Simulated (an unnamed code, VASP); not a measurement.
## SiC in VASP and in the unnamed code

File INCAR:

```
SYSTEM = SiC
PREC = Accurate
ENCUT = 520
EDIFF = 1E-6
ISMEAR = 0
SIGMA = 0.04
LREAL = .FALSE.
LASPH = .TRUE.
NELM = 120
ALGO = Normal
ISIF = 2
LWAVE = .FALSE.
LCHARG = .FALSE.
LDIPOL = .TRUE.
IDIPOL = 3
DIPOL = 0.5 0.5 0.640
GGA = PE
IVDW = 12
NBANDS = 26
GGA_COMPAT = .FALSE.
NELMDL = -8
```

Contents of KPOINTS:

```
Automatic mesh
0
G
  6 6 1
  0 0 0
```

POSCAR

```
SiC
1.0
    6.1825491167      0.0000000000      0.0000000000
   -3.0912745583      5.3542445952      0.0000000000
    0.0000000000      0.0000000000     20.9167159500
Si C
4 4
Direct
    0.4947663511     -0.0029313548      0.6320559187
    0.5023022941      0.5052336489      0.6320559187
    1.0000000000      0.0000000000      0.6411991859
    1.0029313548      0.4976977059      0.6320559187
    0.6668886165      0.8385018870      0.6466288465
    0.6666666667      0.3333333333      0.6412933160
    0.1614981130      0.8283867295      0.6466288465
    0.1716132705      0.3331113835      0.6466288465
```

Input for the unnamed code:

```yaml
crystal:
  lattice:
    - [6.1825491167, 0.0, 0.0]
    - [-3.0912745583, 5.3542445952, 0.0]
    - [0.0, 0.0, 20.91671595]
  atoms:
    - { symbol: Si, position: [0.4947663511, -0.0029313548, 0.6320559187] }
    - { symbol: Si, position: [0.5023022941, 0.5052336489, 0.6320559187] }
    - { symbol: Si, position: [1.0, 0.0, 0.6411991859] }
    - { symbol: Si, position: [1.0029313548, 0.4976977059, 0.6320559187] }
    - { symbol: C, position: [0.6668886165, 0.838501887, 0.6466288465] }
    - { symbol: C, position: [0.6666666667, 0.3333333333, 0.641293316] }
    - { symbol: C, position: [0.161498113, 0.8283867295, 0.6466288465] }
    - { symbol: C, position: [0.1716132705, 0.3331113835, 0.6466288465] }
basis:
  ecutwfc: 420
kpoints:
  mp_grid: { grid: [6, 6, 1] }
hamiltonian:
  xc: pbe
  dispersion: d3bj
  pseudopotentials: { kind: paw, paw: { folder: soft_1 } }
scf:
  occupations: { method: gaussian, width: 0.04 }
  n_extra_bands: 8
  max_iter: 160
output:
  forces: true
  eigenvalues: true
  write_density: true
  write_potential: true
  elf: true
  volumetric_format: npy
efield:
  axis: 3
  dipole_correction: true
```

Alike in both runs: task single point; functional PBE; dispersion D3(BJ); k mesh 6 × 6 × 1; occupations gaussian, width 0.04 eV; no spin polarisation.

|  | VASP | unnamed code |
| --- | --- | --- |
| version | VASP 6.6.1 | unnamed code |
| potentials or method | VASP PAW PBE potentials, release 64 (Si, C), cutoff 520 eV | scalar-relativistic, plane waves, PAW |
| valence electrons in the cell | 32 | 32 |

|  | VASP | unnamed code | unnamed code less VASP |
| --- | --- | --- | --- |
| gap on the k mesh at the Fermi level (eV) | 2.02 | 2.03 | +0.007 |
| least direct gap on the mesh (eV) | 2.15 | 2.16 | +0.010 |
| rms of the force components (eV/Å) | 0.805 | 0.801 | -0.0034 |

Atom by atom the forces differ by 0.004 eV/Å (rms over components). The unnamed code's warnings: xc potential rough in thin density.

Time and hardware:

- unnamed code: 6.9 s of wall time on 2 threads of an AMD EPYC 7R13 (Zen 3), started by `dft run input.yaml --threads 2 --pin off --max-ram 32768MiB --backend cpu --events-out ev --progress --plain --runs-dir out`.

Each time is that of a single run on a host shared with other jobs, which can slow it. A time includes anything else that the run computed. The unnamed code was a development build.
